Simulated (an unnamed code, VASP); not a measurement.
**AlNi3 in VASP and in the unnamed code**

INCAR

```
SYSTEM = AlNi3
PREC = Accurate ; ENCUT = 520
EDIFF = 1E-7 ; ISMEAR = -1
SIGMA = 0.03 ; LREAL = .FALSE.
LASPH = .TRUE. ; NELM = 150
ALGO = Normal ; ISIF = 2
LWAVE = .FALSE. ; LCHARG = .FALSE.
ISPIN = 2 ; MAGMOM = 0 1.5 1.5 1.5
LORBIT = 11 ; LMAXMIX = 4
GGA = PE ; NBANDS = 28
```

The input KPOINTS:

```
Automatic mesh
0
G
  10 10 10
  0 0 0
```

The input POSCAR:

```
AlNi3
1.0
    3.3503142144      0.0000000000      0.0000000000
    0.0000000000      3.3503142144      0.0000000000
    0.0000000000      0.0000000000      3.3503142144
Al Ni
1 3
Direct
    0.0000000000      0.0000000000      0.0000000000
    0.0000000000      0.5000000000      0.5000000000
    0.5000000000      0.0000000000      0.5000000000
    0.5000000000      0.5000000000      0.0000000000
```

Input for the unnamed code:

```yaml
crystal:
  lattice:
    - [3.3503142144, 0.0, 0.0]
    - [0.0, 3.3503142144, 0.0]
    - [0.0, 0.0, 3.3503142144]
  atoms:
    - { symbol: Al, position: [0.0, 0.0, 0.0] }
    - { symbol: Ni, position: [0.0, 0.5, 0.5], spin: 1.5 }
    - { symbol: Ni, position: [0.5, 0.0, 0.5], spin: 1.5 }
    - { symbol: Ni, position: [0.5, 0.5, 0.0], spin: 1.5 }
magnetization:
  spin_polarized: true
kpoints:
  mp_grid: { grid: [10, 10, 10] }
scf:
  occupations: { method: fermi_dirac, width: 0.03 }
hamiltonian:
  xc: pbe
  pseudopotentials: { kind: all_electron, lapw: { basis_error: 0.001 } }
output:
  forces: true
  stress: true
  eigenvalues: false
  populations: true
```

Change from the starting cell: volume scaled by 0.86, LAPW.

Alike in both runs: task single point; functional PBE; k mesh 10 × 10 × 10; occupations fermi-dirac, width 0.03 eV; collinear spin.

|  | VASP | unnamed code |
| --- | --- | --- |
| version | VASP 6.6.1 | unnamed code |
| potentials or method | VASP PAW PBE potentials, release 64 (Al, Ni), cutoff 520 eV | all-electron LAPW, scalar-relativistic |

```csv
,VASP,unnamed code,unnamed code less VASP
pressure (GPa),51.8,52.3,+0.53
net moment per atom (μB),0.07,0.17,+0.101
size of the moment on the site where the two differ most (μB),0.09,0.24,+0.148
```

The net moments are unlike, so the other rows may belong to different states. Site moments also hang on the region over which each program counts them. Both programs put the cell under a high pressure, so it lies far from rest at this level. The unnamed code ran all-electron here, and VASP with PAW potentials.

Run times:

|  | VASP | unnamed code |
| --- | --- | --- |
| wall time | not given | 47 s |
| run on | 1 core | 2 threads |
| processor | Intel Xeon 6975P-C (Granite Rapids) | Intel Xeon Platinum 8375C (Ice Lake) |
| launch command | `mpirun -np 1 vasp_std > vasp.out` | `dft run input.yaml --threads 2 --pin off --max-ram 6144MiB --backend cpu --events-out ev --progress --plain --runs-dir out` |

Each time is that of a single run on a shared host, so it is rough. A time includes anything else that the run computed. The unnamed code was a development build. These times show the scale of the cost.
